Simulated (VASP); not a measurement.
Here is a VASP 6.6.1 calculation.

File INCAR:

```
PREC = Accurate
ENCUT = 600
EDIFF = 1E-6
ISMEAR = 0
SIGMA = 0.1
LREAL = False
LASPH = True
NELM = 120
ALGO = Normal
ISIF = 2
LWAVE = False
LCHARG = False
GGA = PE
NBANDS = 26
GGA_COMPAT = False
```

Contents of KPOINTS:

```
regular mesh
0
Gamma
  4 4 2
```

Contents of POSCAR:

```
Be2SeO4
1.0
    2.9747643492     -0.0013550318      0.0001486571
   -0.2550757626      4.4212767694     -0.0323039712
   -1.1781238640     -0.7174796144      6.5087330436
Be Se O
2 1 4
Direct
    0.2945120110      0.6082883086      0.6593656624
    0.6476106153      0.4853780568      0.3217510283
    0.1476451957      0.9170549935      0.0749042549
    0.1205510910      0.6073956626      0.2241677423
    0.7552968050      0.5652755444      0.5650682779
    0.4305130563      0.7041669625      0.8994296610
    0.6038712254      0.1124404717      0.2553133733
```

Potentials or basis: VASP PAW PBE potentials, release 64 (Be, Se, O).

Launch:

```bash
$ cat potpaw_PBE.64/Be/POTCAR potpaw_PBE.64/Se/POTCAR potpaw_PBE.64/O/POTCAR > POTCAR
$ mpirun -np 1 vasp_std > vasp.out
```

What does it give for the pressure?

0.3 GPa.

Estimate the largest force.

0.212 eV/Å.

Stress tensor (GPa, compression positive):
```
0.16 0.02 0.02
0.02 0.23 0.05
0.02 0.05 0.38
```

Caveat: the k points lie up to 0.54 Å⁻¹ apart.

Timing: the PBE single point behind this (7 atoms in its input) took 77 s of wall time on one MPI rank of Intel Xeon (Emerald Rapids). The host was shared, so the time is rough.
